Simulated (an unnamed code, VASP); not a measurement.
**Mg: VASP beside the unnamed code**

Contents of INCAR:

```
SYSTEM = Mg
ALGO = Normal
EDIFF = 1E-6
EDIFFG = -0.002
ENCUT = 600
IBRION = 2
ISIF = 3
ISMEAR = -1
LASPH = .TRUE.
LCHARG = .FALSE.
LREAL = .FALSE.
LWAVE = .FALSE.
NELM = 60
NSW = 100
PREC = Accurate
SIGMA = 0.1
```

The input KPOINTS:

```
k-points
0
G
  18 18 10
  0 0 0
```

The input POSCAR:

```
Mg
1.0
    3.2093000000      0.0000000000      0.0000000000
   -1.6046500000      2.7793353284      0.0000000000
    0.0000000000      0.0000000000      5.2103000000
Mg
2
Direct
    0.3333333333      0.6666666667      0.2500000000
    0.6666666667      0.3333333333      0.7500000000
```

Input for the unnamed code:

```yaml
crystal:
  lattice:
    - [3.20930000001, 0.0, 0.0]
    - [-1.60465000001, 2.77933532838, 0.0]
    - [0.0, 0.0, 5.2103]
  atoms:
    - { symbol: Mg, position: [0.333333333333, 0.666666666667, 0.25] }
    - { symbol: Mg, position: [0.666666666667, 0.333333333333, 0.75] }
kpoints:
  mp_grid: { grid: [18, 18, 10] }
scf:
  occupations: { method: fermi_dirac, width: 0.1 }
hamiltonian:
  xc: lda
  pseudopotentials: { kind: paw }
relax:
  f_tol: 0.002
  max_steps: 80
  cell: {}
output:
  forces: true
  stress: true
  write_density: true
  write_potential: true
  elf: true
  volumetric_format: npy
```

Alike in both runs: task relaxation of cell and atoms; functional LDA; k mesh 18 × 18 × 10; occupations fermi-dirac, width 0.1 eV; no spin polarisation.

|  | VASP | unnamed code |
| --- | --- | --- |
| version | VASP 6.6.1 | unnamed code |
| potentials or method | VASP PAW LDA potentials, release 64 (Mg) | PAW with the unnamed code's default frozen-core files, scalar-relativistic |
| plane-wave cutoff (eV) | 600 | 420 |
| valence electrons in the cell | 4 | 20 |

The unnamed code gave:

- relaxed volume (Å³/atom): 21.63
- relaxed length of the cell vector where the two differ most in proportion (Å): 5.081

Question: Which values does VASP return?

Answer: Relaxed volume (Å³/atom): 21.46; relaxed length of the cell vector where the two differ most in proportion (Å): 5.065.

LDA's correlation is that of Perdew and Zunger in VASP and of Perdew and Wang (1992) in the unnamed code. VASP's potentials hold 4 valence electrons a cell and the unnamed code's 20, so a difference there can come from the potentials and not from the codes.

Cost of the runs:

|  | VASP | unnamed code |
| --- | --- | --- |
| wall time | not given | 18 s |
| run on | 1 core | 1 thread |
| processor | Intel Xeon Platinum 8488C (Sapphire Rapids) | Intel Xeon Platinum 8375C (Ice Lake) |
| launch command | `mpirun -np 1 vasp_std > vasp.out` | `dft run input.yaml --threads 1 --pin off --max-ram 3072MiB --backend cpu --events-out ev --progress --plain --runs-dir out` |

Each run was timed once on a host shared with other jobs, which can slow it. The unnamed code's time covers its whole relaxation, of 5 steps. The unnamed code was a development build. These times show the scale of the cost.
